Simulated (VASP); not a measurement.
# CO2 (Cmce) in VASP: dielectric tensor with PBE

Aim: the dielectric tensor of CO2 with PBE.

Program: VASP 6.6.1. These are calculated values, not measurements. Logs are shortened: lines on timing, memory, paths and dates and some standing lists are left out, and cuts for length are marked.

## 1. The cell of the first run

Symmetry: Cmce, No. 64, orthorhombic system. Conventional cell: a = 5.286 Å, b = 4.760 Å, c = 6.427 Å, α = 90.00°, β = 90.00°, γ = 90.00°. C (site symmetry 2/m) has 2 O at 1.16 Å within 1.6 Å. Within 1.6 Å of O (site symmetry m) lie 1 C at 1.16 Å.

## 2. Dielectric tensor, PBE

File INCAR:

```
SYSTEM = CO2
PREC = Accurate
ENCUT = 520
EDIFF = 1E-8
ISMEAR = 0
SIGMA = 0.01
LREAL = .False.
LASPH = .True.
NELM = 80
ALGO = Normal
ISIF = 2
LWAVE = .False.
LCHARG = .False.
GGA = PE
LEPSILON = .True.
```

File KPOINTS:

```
Automatic mesh
0
Gamma
  6 6 4
  0 0 0
```

File POSCAR:

```
CO2
1.0
    2.6429049853     -2.3798751837      0.0000000000
    2.6429049853      2.3798751837      0.0000000000
    0.0000000000      0.0000000000      6.4270279489
C O
2 4
Direct
    0.0000000000      0.0000000000      0.0000000000
    0.5000000000      0.5000000000      0.5000000000
    0.8037318635      0.1962681365      0.8928652631
    0.1962681365      0.8037318635      0.1071347369
    0.6962681365      0.3037318635      0.3928652631
    0.3037318635      0.6962681365      0.6071347369
```

Potentials or basis: VASP PAW PBE potentials, release 64 (C, O).

On the command line:

```console
> cat potpaw_PBE.64/C/POTCAR potpaw_PBE.64/O/POTCAR > POTCAR
> mpirun -np 1 vasp_std > vasp.out
```

OUTCAR:

```text
SYSTEM = CO2
   PREC = Accurate
   ENCUT = 520
   EDIFF = 1E-8
   ISMEAR = 0
   LREAL = .False.
   LASPH = .True.
   NELM = 80
   ISIF = 2
   GGA = PE
   LEPSILON = .True.

 ion  position               nearest neighbor table
   1  0.000  0.000  0.000-   3 1.16   4 1.16
   2  0.500  0.500  0.500-   5 1.16   6 1.16
   3  0.804  0.196  0.893-   1 1.16
   4  0.196  0.804  0.107-   1 1.16
   5  0.696  0.304  0.393-   2 1.16
   6  0.304  0.696  0.607-   2 1.16

  LATTYP: Found a base centered orthorhombic cell.
 ALAT       =     4.7597503674
 B/A-ratio  =     1.1105225196
 C/A-ratio  =     1.3502867699

  Lattice vectors:

 A1 = (  -2.6429049853,  -2.3798751837,   0.0000000000)
 A2 = (   2.6429049853,  -2.3798751837,   0.0000000000)
 A3 = (   0.0000000000,   0.0000000000,   6.4270279489)

Analysis of symmetry for initial positions (statically):
=====================================================================
 Subroutine PRICEL returns:
 Original cell was already a primitive cell.

 Routine SETGRP: Setting up the symmetry group for a
 base centered orthorhombic supercell.

 Subroutine GETGRP returns: Found  8 space group operations
 (whereof  4 operations were pure point group operations)
 out of a pool of  8 trial point group operations.

The static configuration has the point symmetry C_2h.
 The point group associated with its full space group is D_2h.

Analysis of symmetry for dynamics (positions and initial velocities):
=====================================================================
 Subroutine PRICEL returns:
 Original cell was already a primitive cell.

 Routine SETGRP: Setting up the symmetry group for a
 base centered orthorhombic supercell.

 Subroutine GETGRP returns: Found  8 space group operations
 (whereof  4 operations were pure point group operations)
 out of a pool of  8 trial point group operations.

The dynamic configuration has the point symmetry C_2h.
 The point group associated with its full space group is D_2h.

 Subroutine INISYM returns: Found  8 space group operations
 (whereof  4 operations are pure point group operations),
 and found     1 'primitive' translations

----------------------------------------------------------------------------------------

                                     Primitive cell

  volume of cell :      80.8492

  direct lattice vectors                    reciprocal lattice vectors
     2.642904985 -2.379875184  0.000000000     0.189185764 -0.210095052  0.000000000
     2.642904985  2.379875184  0.000000000     0.189185764  0.210095052  0.000000000
     0.000000000  0.000000000  6.427027949     0.000000000  0.000000000  0.155592913

  length of vectors
     3.556508492  3.556508492  6.427027949     0.282721036  0.282721036  0.155592913

  position of ions in fractional coordinates (direct lattice)
     0.000000000  0.000000000  0.000000000
     0.500000000  0.500000000  0.500000000
     0.803731863  0.196268137  0.892865263
     0.196268137  0.803731863  0.107134737
     0.696268137  0.303731863  0.392865263
     0.303731863  0.696268137  0.607134737

  ion indices of the primitive-cell ions
   primitive index   ion index
                 1           1
                 2           2
                 3           3
                 4           4
                 5           5
                 6           6

----------------------------------------------------------------------------------------

 KPOINTS: Automatic mesh

Automatic generation of k-mesh.
 Grid dimensions read from file:
[... 98 lines left out ...]
  energy-cutoff  :      520.00
  volume of cell :       80.85
 maximum number of plane-waves:      2196
 NGX is ok and might be reduce to    28

--------------------------------------- Ionic step        1  -------------------------------------------

 number of electron      32.0000018 magnetization

 E-fermi :  -2.8503     XC(G=0):  -8.2872

 val. band max:       -2.9114296096   @ k =   0.5000   0.5000   0.0000
 cond. band min:       3.7693557159   @ k =   0.0000   0.0000   0.0000
 fundamental gap:      6.6807853255
 Fermi energy:        -2.8503143377

 k-point     1 :       0.0000    0.0000    0.0000
  band No.  band energies     occupation
      1     -23.9115      2.00000
      2     -23.7216      2.00000
      3     -22.6918      2.00000
      4     -22.6132      2.00000
      5      -8.1759      2.00000
      6      -8.1458      2.00000
[... 541 lines left out ...]
     19       5.8986      0.00000
     20       5.9957      0.00000

 [... further k-points ...]

  FORCE on cell =-STRESS in cart. coord.  units (eV):
  Direction    XX          YY          ZZ          XY          YZ          ZX
  --------------------------------------------------------------------------------------
  -------------------------------------------------------------------------------------
  Total        1.1755437      5.4633681      3.4725568      0.0000000      0.0000000      0.0000000
  in kB       23.2955753    108.2667574     68.8151443      0.0000000      0.0000000      0.0000000
  external PRESSURE =      66.7924923 kB  Pullay stress =       0.0000000 kB

 VOLUME and BASIS-vectors are now :
 -----------------------------------------------------------------------------
  energy-cutoff  :      520.00
  volume of cell :       80.85
      direct lattice vectors                 reciprocal lattice vectors
     2.642904985 -2.379875184  0.000000000     0.189185764 -0.210095052  0.000000000
     2.642904985  2.379875184  0.000000000     0.189185764  0.210095052  0.000000000
     0.000000000  0.000000000  6.427027949     0.000000000  0.000000000  0.155592913

 POSITION                                       TOTAL-FORCE (eV/Angst)
 -----------------------------------------------------------------------------------
      0.00000      0.00000      0.00000         0.000000     -0.000000      0.000000
      2.64290      0.00000      3.21351         0.000000     -0.000000      0.000000
      2.64290     -1.44569      5.73847         0.000000      1.157293     -0.852970
      2.64290      1.44569      0.68856         0.000000     -1.157293      0.852970
      2.64290     -0.93419      2.52496         0.000000     -1.157293     -0.852970
      2.64290      0.93419      3.90207         0.000000      1.157293      0.852970
 -----------------------------------------------------------------------------------
    total drift:                                0.000000     -0.000000     -0.000000

  FREE ENERGIE OF THE ION-ELECTRON SYSTEM (eV)
  ---------------------------------------------------
  free  energy   TOTEN  =       -45.8962750293 eV

  energy  without entropy=      -45.8962750293  energy(sigma->0) =      -45.89627503

 HEAD OF MICROSCOPIC STATIC DIELECTRIC TENSOR (INDEPENDENT PARTICLE, excluding Hartree and local field effects)
 ------------------------------------------------------
           1.885832     0.000000     0.000000
           0.000000     3.142381    -0.000000
           0.000000     0.000000     2.561044
 ------------------------------------------------------

 Free energy of the ion-electron system (eV)
  ---------------------------------------------------
  ---------------------------------------------------
  free energy    TOTEN  =        -0.19247436 eV

  energy without entropy =       -0.19247436

------------------------ aborting loop because EDIFF is reached ----------------------------------------

--------------------------------------- Ionic step        2  -------------------------------------------

------------------------ aborting loop because EDIFF is reached ----------------------------------------

--------------------------------------- Ionic step        3  -------------------------------------------

 Free energy of the ion-electron system (eV)
  ---------------------------------------------------
  ---------------------------------------------------
  free energy    TOTEN  =        -0.26476109 eV

  energy without entropy =       -0.26476109

------------------------ aborting loop because EDIFF is reached ----------------------------------------

 PIEZOELECTRIC TENSOR FIELD DIRECTION 3  (e Angst)
 -----------------------------------------------------------------------------
    -0.00005  0.00000  0.00000           ( -0.00000  0.00000  0.00000)
     0.00000 -0.00038  0.00000           (  0.00000 -0.00000  0.00000)
     0.00000  0.00000  0.00000           (  0.00000  0.00000 -0.00000)

 PIEZOELECTRIC TENSOR FIELD DIRECTION 3  (C/m^2)
 -----------------------------------------------------------------------------
    -0.00001  0.00000  0.00000
     0.00000 -0.00008  0.00000
     0.00000  0.00000  0.00000

 MACROSCOPIC STATIC DIELECTRIC TENSOR (including local field effects in DFT)
 ------------------------------------------------------
           1.773925     0.000000     0.000000
           0.000000     2.289503    -0.000000
           0.000000     0.000000     2.076878
 ------------------------------------------------------

 PIEZOELECTRIC TENSOR (including local field effects)  for field in x, y, z        (e  Angst)
          XX          YY          ZZ          XY          YZ          ZX
  --------------------------------------------------------------------------------
  x     0.00000     0.00000     0.00000     0.00000     0.00000     0.00000
  y     0.00000     0.00000     0.00000     0.00000     0.00000     0.00000
  z     0.00000     0.00000     0.00000     0.00000     0.00000     0.00000

 PIEZOELECTRIC TENSOR (including local field effects)  for field in x, y, z        (C/m^2)
          XX          YY          ZZ          XY          YZ          ZX
  --------------------------------------------------------------------------------
  x     0.00000     0.00000     0.00000     0.00000     0.00000     0.00000
  y     0.00000     0.00000     0.00000     0.00000     0.00000     0.00000
  z     0.00000     0.00000     0.00000     0.00000     0.00000     0.00000

 BORN EFFECTIVE CHARGES (including local field effects) (in |e|, cummulative output)
 ---------------------------------------------------------------------------------
 ion    1
    1     0.67662     0.00000     0.00000
    2     0.00000     2.12132    -0.81067
    3     0.00000    -1.07269     1.51681
 ion    2
    1     0.67662     0.00000     0.00000
    2     0.00000     2.12132     0.81067
    3     0.00000     1.07269     1.51681
 ion    3
    1    -0.33831     0.00000     0.00000
    2     0.00000    -1.06066     0.48010
    3     0.00000     0.60130    -0.75841
 ion    4
    1    -0.33831     0.00000     0.00000
    2     0.00000    -1.06066     0.48010
    3     0.00000     0.60130    -0.75841
 ion    5
    1    -0.33831     0.00000     0.00000
    2     0.00000    -1.06066    -0.48010
    3     0.00000    -0.60130    -0.75841
 ion    6
    1    -0.33831     0.00000     0.00000
    2     0.00000    -1.06066    -0.48010
    3     0.00000    -0.60130    -0.75841
```

Run time: 5.2 min. Hardware: 1 thread of Intel Xeon 6975P-C (Granite Rapids), shared host; peak memory 0.3 GiB.

What came out:

```yaml
Band_gap_on_the_k_mesh: 6.68 eV (least direct gap 7.24 eV)
Electronic_dielectric_tensor_diagonal: 1.77, 2.29, 2.08
Born_charges_mean_of_the_diagonal: C +1.44; O -0.72 e
```

Electronic dielectric tensor:
```
1.77 0.00 0.00
0.00 2.29 0.00
0.00 0.00 2.08
```

Born effective charge tensors (e):
atom 1, C
```
 0.68  0.00  0.00
 0.00  2.12 -0.81
 0.00 -1.07  1.52
```
atom 2, C
```
0.68 0.00 0.00
0.00 2.12 0.81
0.00 1.07 1.52
```
atom 3, O
```
-0.34  0.00  0.00
 0.00 -1.06  0.48
 0.00  0.60 -0.76
```
atom 4, O
```
-0.34  0.00  0.00
 0.00 -1.06  0.48
 0.00  0.60 -0.76
```
atom 5, O
```
-0.34  0.00  0.00
 0.00 -1.06 -0.48
 0.00 -0.60 -0.76
```
atom 6, O
```
-0.34  0.00  0.00
 0.00 -1.06 -0.48
 0.00 -0.60 -0.76
```

Caveat: this functional lacks dispersion, which holds the molecules together, so the pressure and a relaxed volume are unreliable. A k mesh can miss the band edges.
